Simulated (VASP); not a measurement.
# C in VASP: single point with PBEsol+D4

Aim: the single point of C with PBEsol+D4.

Everything below comes from runs of VASP 6.6.1. Logs are shortened: lines on timing, memory, paths and dates and some standing lists are left out, and cuts for length are marked.

### 1 The cell of the first run

The cell holds a slab with vacuum, 8 atoms: a = 4.750 Å, b = 4.750 Å, c = 21.322 Å, α = 90.00°, β = 90.00°, γ = 120.00°.

### 2 Single point, PBEsol+D4

The input, INCAR:

```
SYSTEM = C
PREC     = Accurate       ! precision mode
ENCUT    = 520            ! plane-wave cutoff, eV
EDIFF    = 1E-6           ! SCF threshold, eV
ISMEAR   = 0              ! smearing method
SIGMA    = 0.04           ! smearing width, eV
LREAL    = .FALSE.        ! projectors in reciprocal space
LASPH    = .TRUE.         ! aspherical terms in the spheres
NELM     = 120            ! most SCF steps
ALGO     = Normal         ! electronic algorithm
ISIF     = 2              ! what is computed and relaxed
LWAVE    = .FALSE.        ! write WAVECAR
LCHARG   = .FALSE.        ! write CHGCAR
LDIPOL   = .TRUE.       
IDIPOL   = 3            
DIPOL    = 0.5 0.5 0.688
GGA      = PS             ! functional
IVDW     = 13             ! dispersion correction
NBANDS   = 26             ! bands
GGA_COMPAT= .FALSE.      
NELMDL   = -8
```

The input, KPOINTS:

```
regular mesh
0
G
  9 9 1
  0 0 0
```

The input, POSCAR:

```
C
1.0
    0.0000000000      4.7503624215      0.0000000000
   -4.1139345342     -2.3751812108      0.0000000000
    0.0000000000      0.0000000000     21.3219827856
C
8
Direct
    0.1666325008      0.6665296974      0.6883026373
    0.1665638632      0.1667008325      0.6883026373
    0.6666666667      0.6666666667      0.6877097816
    0.6668036360      0.1667694701      0.6883026373
    0.3331963640      0.4999658342      0.6883026373
    0.3333333333      1.0000000000      0.6877097816
    0.8333674992      0.4998971965      0.6883026373
    0.8334361368      1.0001369693      0.6883026373
```

Potentials or basis: VASP PAW PBE potentials, release 64 (C).

Started as:

```bash
cat potpaw_PBE.64/C/POTCAR > POTCAR
mpirun -np 1 vasp_std > vasp.out
```

OUTCAR:

```text
SYSTEM = C
   PREC = Accurate
   ENCUT = 520
   EDIFF = 1E-6
   ISMEAR = 0
   LREAL = .FALSE.
   LASPH = .TRUE.
   NELM = 120
   ISIF = 2
   GGA = PS
   IVDW = 13
   NELMDL = -8

 ion  position               nearest neighbor table
   1  0.167  0.667  0.688-   5 1.37   7 1.37   6 1.37
   2  0.167  0.167  0.688-   8 1.37   5 1.37   6 1.37
   3  0.667  0.667  0.688-   8 1.37   5 1.37   7 1.37
   4  0.667  0.167  0.688-   7 1.37   8 1.37   6 1.37
   5  0.333  0.500  0.688-   1 1.37   2 1.37   3 1.37
   6  0.333  0.000  0.688-   1 1.37   2 1.37   4 1.37
   7  0.833  0.500  0.688-   4 1.37   1 1.37   3 1.37
   8  0.833  0.000  0.688-   2 1.37   4 1.37   3 1.37

  LATTYP: Found a hexagonal cell.
 ALAT       =     4.7503624215
 C/A-ratio  =     4.4884960122

  Lattice vectors:

 A1 = (   0.0000000000,   4.7503624215,   0.0000000000)
 A2 = (  -4.1139345342,  -2.3751812108,   0.0000000000)
 A3 = (   0.0000000000,   0.0000000000,  21.3219827856)

Analysis of symmetry for initial positions (statically):
=====================================================================
 Subroutine PRICEL returns:
 Original cell was already a primitive cell.

 Routine SETGRP: Setting up the symmetry group for a
 hexagonal supercell.

 Subroutine GETGRP returns: Found  6 space group operations
 (whereof  2 operations were pure point group operations)
 out of a pool of 24 trial point group operations.

The static configuration has the point symmetry C_1h.
 The point group associated with its full space group is C_3v.

Analysis of symmetry for dynamics (positions and initial velocities):
=====================================================================
 Subroutine PRICEL returns:
 Original cell was already a primitive cell.

 Routine SETGRP: Setting up the symmetry group for a
 hexagonal supercell.

 Subroutine GETGRP returns: Found  6 space group operations
 (whereof  2 operations were pure point group operations)
 out of a pool of 24 trial point group operations.

The dynamic configuration has the point symmetry C_1h.
 The point group associated with its full space group is C_3v.

 Subroutine INISYM returns: Found  6 space group operations
 (whereof  2 operations are pure point group operations),
 and found     1 'primitive' translations

----------------------------------------------------------------------------------------

                                     Primitive cell

  volume of cell :     416.6887

  direct lattice vectors                    reciprocal lattice vectors
     0.000000000  4.750362422  0.000000000    -0.121538152  0.210510254  0.000000000
    -4.113934534 -2.375181211  0.000000000    -0.243076304  0.000000000  0.000000000
     0.000000000  0.000000000 21.321982786     0.000000000  0.000000000  0.046899953

  length of vectors
     4.750362422  4.750362422 21.321982786     0.243076304  0.243076304  0.046899953

  position of ions in fractional coordinates (direct lattice)
     0.166632501  0.666529697  0.688302637
     0.166563863  0.166700832  0.688302637
     0.666666667  0.666666667  0.687709782
     0.666803636  0.166769470  0.688302637
     0.333196364  0.499965834  0.688302637
     0.333333333  0.000000000  0.687709782
     0.833367499  0.499897197  0.688302637
     0.833436137  0.000136969  0.688302637

  ion indices of the primitive-cell ions
   primitive index   ion index
                 1           1
                 2           2
                 3           3
                 4           4
                 5           5
                 6           6
                 7           7
                 8           8

----------------------------------------------------------------------------------------

 KPOINTS: regular mesh

Automatic generation of k-mesh.
 Grid dimensions read from file:
 generate k-points for:    9    9    1

 Generating k-lattice:

  Cartesian coordinates                     Fractional coordinates (reciprocal lattice)
    -0.013504239  0.023390028  0.000000000     0.111111111  0.000000000  0.000000000
    -0.027008478  0.000000000  0.000000000     0.000000000  0.111111111  0.000000000
     0.000000000  0.000000000  0.046899953     0.000000000  0.000000000  1.000000000

  Length of vectors
     0.027008478  0.027008478  0.046899953

  Shift w.r.t. Gamma in fractional coordinates (k-lattice)
     0.000000000  0.000000000  0.000000000

 Subroutine IBZKPT returns following result:
 ===========================================

 Found     12 irreducible k-points:

 Following reciprocal coordinates:
            Coordinates               Weight
  0.000000  0.000000  0.000000      1.000000
  0.111111 -0.000000  0.000000      6.000000
  0.222222 -0.000000  0.000000      6.000000
  0.333333 -0.000000  0.000000      6.000000
  0.444444 -0.000000  0.000000      6.000000
  0.111111  0.111111  0.000000      6.000000
  0.222222  0.111111  0.000000     12.000000
  0.333333  0.111111  0.000000     12.000000
  0.444444  0.111111  0.000000      6.000000
  0.222222  0.222222  0.000000      6.000000
  0.333333  0.222222  0.000000     12.000000
  0.333333  0.333333  0.000000      2.000000
   k-points           NKPTS =     12   k-points in BZ     NKDIM =     12   number of bands    NBANDS=     26
   number of dos      NEDOS =    301   number of ions     NIONS =      8
   total plane-waves  NPLWV = 207360
   dimension x,y,z NGX =    36 NGY =   36 NGZ =  160
   dimension x,y,z NGXF=    72 NGYF=   72 NGZF=  320
   ions per type =               8
   NGX,Y,Z   is equivalent  to a cutoff of  12.60, 12.60, 12.48 a.u.
   NGXF,Y,Z  is equivalent  to a cutoff of  25.20, 25.20, 24.95 a.u.
 SYSTEM =  C
   PREC   = accura    normal or accurate (medium, high low for compatibility)
   ISTART =      0    job   : 0-new  1-cont  2-samecut
   ICHARG =      2    charge: 1-file 2-atom 10-const
   ISPIN  =      1    spin polarized calculation?
   LNONCOLLINEAR =      F non collinear calculations
   LSORBIT =      F    spin-orbit coupling
   LASPH  =      T    aspherical Exc in radial PAW
   ENCUT  =  520.0 eV  38.22 Ry    6.18 a.u.   8.83  8.83 39.64*2*pi/ulx,y,z
   NELM   =    120;   NELMIN=  2; NELMDL= -8     # of ELM steps
   EDIFF  = 0.1E-05   stopping-criterion for ELM
   LREAL  =      F    real-space projection
   EDIFFG = 0.1E-04   stopping-criterion for IOM
   NSW    =      0    number of steps for IOM
   IBRION =     -1    ionic relax: 0-MD 1-quasi-New 2-CG
   NFREE  =      0    steps in history (QN), initial steepest desc. (CG)
   ISIF   =      2    stress and relaxation
   ISYM   =      2    0-nonsym 1-usesym 2-fastsym
   POTIM  = 0.5000    time-step for ionic-motion
   TEBEG  =    0.0;   TEEND  =   0.0 temperature during run
   PSTRESS=    0.0 pullay stress
   NELECT =      32.0000    total number of electrons
   NUPDOWN=      -1.0000    fix difference up-down
   EMIN   =  10.00;   EMAX   =-10.00  energy-range for DOS
   EFERMI =   0.00;   METHOD = LEGACY
   ISMEAR =     0;   SIGMA  =   0.04  broadening in eV -4-tet -1-fermi 0-gaus
   EFERMI_NEDOS =   21; number of points for ismear=-14 and -15
   IALGO  =     38    algorithm
   IMIX   =      4    mixing-type and parameters
     AMIX     =   0.40;   BMIX     =  1.00
     AMIX_MAG =   1.60;   BMIX_MAG =  1.00
  volume/ion in A,a.u.               =      52.09       351.49
  Fermi-wavevector in a.u.,A,eV,Ry     =   0.695858  1.314982  6.588200  0.484219
  Thomas-Fermi vector in A             =   1.778748
   LORBIT       =      0    0 simple, 1 ext, 2 COOP (PROOUT), +10 PAW based schemes
   GGA     = PS    functional components
   LHFCALC =     F    Hartree Fock is set to
   AEXX    =    0.0000 exact exchange contribution
   IVDW    =    13    specifies the selected vdW correction
   LEPSILON=     F    determine dielectric tensor
   LRPA    =     F    only Hartree local field effects (RPA)
 non-spin polarized calculation
 Gauss-broadening in eV      SIGMA  =   0.04
  energy-cutoff  :      520.00
  volume of cell :      416.69
 maximum number of plane-waves:     11247
 NGX is ok and might be reduce to    36

 dipolmoment           0.000000      0.000000      0.000007 electrons x Angstroem

 number of electron      32.0000011 magnetization

 dipolmoment           0.000000      0.000000     -0.000004 electrons x Angstroem

 Free energy of the ion-electron system (eV)
  ---------------------------------------------------
  ext. energy  EPLUGINS =         0.00000000
  ---------------------------------------------------
  free energy    TOTEN  =       -76.39163193 eV

  energy without entropy =      -76.39051748  energy(sigma->0) =      -76.39107470

 E-fermi :  -2.5252     XC(G=0):  -2.0696

 val. band max:       -2.5252402074   @ k =   0.3333   0.3333   0.0000
 cond. band min:      -2.5252402064   @ k =   0.3333   0.3333   0.0000
 fundamental gap:      0.0000000011
 Fermi energy:        -2.5252402069

 k-point     1 :       0.0000    0.0000    0.0000
  band No.  band energies     occupation
      1     -22.9258      2.00000
      2     -17.1149      2.00000
      3     -17.1149      2.00000
      4     -17.1014      2.00000
      5     -16.5134      2.00000
      6     -16.5044      2.00000
[... 18 lines left out ...]
     25       4.2348      0.00000
     26       4.7540      0.00000

 k-point     2 :       0.1111   -0.0000    0.0000
  band No.  band energies     occupation
      1     -22.8480      2.00000
      2     -18.0870      2.00000
      3     -17.4637      2.00000
      4     -17.4587      2.00000
      5     -16.0275      2.00000
      6     -16.0249      2.00000
[... 18 lines left out ...]
     25       4.3428      0.00000
     26       4.8601      0.00000

 k-point     3 :       0.2222   -0.0000    0.0000
  band No.  band energies     occupation
      1     -22.6148      2.00000
      2     -19.1865      2.00000
      3     -17.8778      2.00000
      4     -17.8741      2.00000
      5     -15.2282      2.00000
      6     -15.2258      2.00000
[... 18 lines left out ...]
     25       4.6663      0.00000
     26       5.1783      0.00000

 k-point     4 :       0.3333   -0.0000    0.0000
  band No.  band energies     occupation
      1     -22.2272      2.00000
      2     -20.1615      2.00000
      3     -18.1677      2.00000
      4     -18.1644      2.00000
      5     -14.3259      2.00000
      6     -14.3231      2.00000
[... 18 lines left out ...]
     25       4.3363      0.00000
     26       5.2039      0.00000
[... 148 lines left out ...]
      1     -21.9955      2.00000
      2     -19.9407      2.00000
      3     -19.9332      2.00000
      4     -16.3404      2.00000
      5     -15.6891      2.00000
      6     -12.3409      2.00000
[... 18 lines left out ...]
     25       4.6607      0.00000
     26       4.6607      0.00000

 k-point    11 :       0.3333    0.2222    0.0000
  band No.  band energies     occupation
      1     -21.4569      2.00000
      2     -20.7692      2.00000
      3     -20.0885      2.00000
      4     -16.2600      2.00000
      5     -14.9797      2.00000
      6     -13.3478      2.00000
[... 18 lines left out ...]
     25       4.4686      0.00000
     26       4.6302      0.00000

 k-point    12 :       0.3333    0.3333    0.0000
  band No.  band energies     occupation
      1     -20.8532      2.00000
      2     -20.8419      2.00000
      3     -20.8419      2.00000
      4     -15.3817      2.00000
      5     -15.3817      2.00000
      6     -13.9763      2.00000
[... 18 lines left out ...]
     25       4.5250      0.00000
     26       4.5617      0.00000

------------------------ aborting loop because EDIFF is reached ----------------------------------------

 vacuum level on the upper side and lower side of the slab       (xc-potential included)        -0.174        -0.175

  DFT-D4 for vdW energy calculation

  Edisp (eV):   -0.41900

  FORCE on cell =-STRESS in cart. coord.  units (eV):
  Direction    XX          YY          ZZ          XY          YZ          ZX
  --------------------------------------------------------------------------------------
  -------------------------------------------------------------------------------------
  Total      20.80440    20.80440    -0.05308     0.00000     0.00000     0.00000
  in kB      79.99340    79.99340    -0.20411     0.00000     0.00000     0.00000
  external pressure =       53.26 kB  Pullay stress =        0.00 kB

 VOLUME and BASIS-vectors are now :
 -----------------------------------------------------------------------------
  energy-cutoff  :      520.00
  volume of cell :      416.69
      direct lattice vectors                 reciprocal lattice vectors
     0.000000000  4.750362422  0.000000000    -0.121538152  0.210510254  0.000000000
    -4.113934534 -2.375181211  0.000000000    -0.243076304  0.000000000  0.000000000
     0.000000000  0.000000000 21.321982786     0.000000000  0.000000000  0.046899953

 POSITION                                       TOTAL-FORCE (eV/Angst)
 -----------------------------------------------------------------------------------
     -2.74206     -0.79156     14.67598        -0.062096     -0.019671     -0.044802
     -0.68580      0.39529     14.67598         0.014013      0.063612     -0.044802
     -2.74262      1.58345     14.66334        -0.000000     -0.000000      0.134406
     -0.68608      2.77145     14.67598         0.048084     -0.043942     -0.044802
     -2.05683      0.39529     14.67598        -0.014013      0.063612     -0.044802
      0.00000      1.58345     14.66334         0.000000     -0.000000      0.134406
     -2.05654      2.77145     14.67598        -0.048084     -0.043942     -0.044802
     -0.00056      3.95880     14.67598         0.062096     -0.019671     -0.044802
 -----------------------------------------------------------------------------------
    total drift:                                0.000000      0.000000     -0.000431

  FREE ENERGIE OF THE ION-ELECTRON SYSTEM (eV)
  ---------------------------------------------------
  free  energy   TOTEN  =       -76.8106305250 eV

  energy  without entropy=      -76.8095160764  energy(sigma->0) =      -76.81007330

 vacuum level on the upper side and lower side of the slab         1.333         1.333
```

Wall time 3.8 min (1 thread of Intel Xeon (Emerald Rapids), shared host); peak memory 0.52 GiB.

What came out:

```
Free energy                : -76.8106 eV
Largest force              : 0.134 eV/Å
Band gap on the k mesh     : zero (filled and empty bands touch)
Dispersion energy per atom : -0.052 eV
```

Forces on the atoms (eV/Å):
```
C   -0.062 -0.020 -0.045
C    0.014  0.064 -0.045
C    0.000  0.000  0.134
C    0.048 -0.044 -0.045
C   -0.014  0.064 -0.045
C    0.000  0.000  0.134
C   -0.048 -0.044 -0.045
C    0.062 -0.020 -0.045
```

Caveat: the PAW data sets were made with another functional, which shifts forces and pressure a little.
